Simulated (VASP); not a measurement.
The system is W2Se.

```
CELL_PARAMETERS angstrom
0.00000 3.00512 3.00512
3.00512 0.00000 3.00512
3.00512 3.00512 0.00000
ATOMIC_POSITIONS crystal
W 0.75000 0.75000 0.75000
W 0.25000 0.25000 0.25000
Se 0.00000 0.00000 0.00000
```

The cell was generated, and may not be a known phase.

```yaml
Program: VASP 6.6.1
Task: relaxation of cell and atoms
Functional: PBE
Potentials_or_basis: VASP PAW PBE potentials, release 64 (W_sv, Se)
Cutoff: 500 eV
k_mesh: 6 × 6 × 6
Occupations: gaussian, width 0.2 eV
Spin: no spin polarisation
```

At the start: pressure -5.2 GPa; volume 18.09 Å³/atom.

Problem. Where does the relaxation end?

Solution. Over 3 steps the energy falls by 8.7 meV/atom and the volume is 17.58 Å³/atom (-2.8 %); space group Fm-3m (No. 225, to 0.1 Å) before and after.

The path:
```tsv
step	energy change (eV)	largest force (eV/Å)	pressure (GPa)	volume (Å³)
1	0.0000	0.0000	-5.16	54.28
2	0.0809	0.0000	12.60	49.83
3	-0.0261	0.0000	-0.11	52.74
```

Final structure:
```xyz
3
Lattice="0.0000 2.9765 2.9765 2.9765 0.0000 2.9765 2.9765 2.9765 0.0000" Properties=species:S:1:pos:R:3 pbc="T T T"
W     4.4648    4.4648    4.4648
W     1.4883    1.4883    1.4883
Se    0.0000    0.0000    0.0000
```

Time and hardware: the PBE cell relaxation behind this (3 atoms in its input) took 48 s of wall time on one MPI rank of Intel Xeon (Emerald Rapids). Command: `mpirun -np 1 vasp_std > vasp.out`. The host was shared with other jobs, which can slow a run.
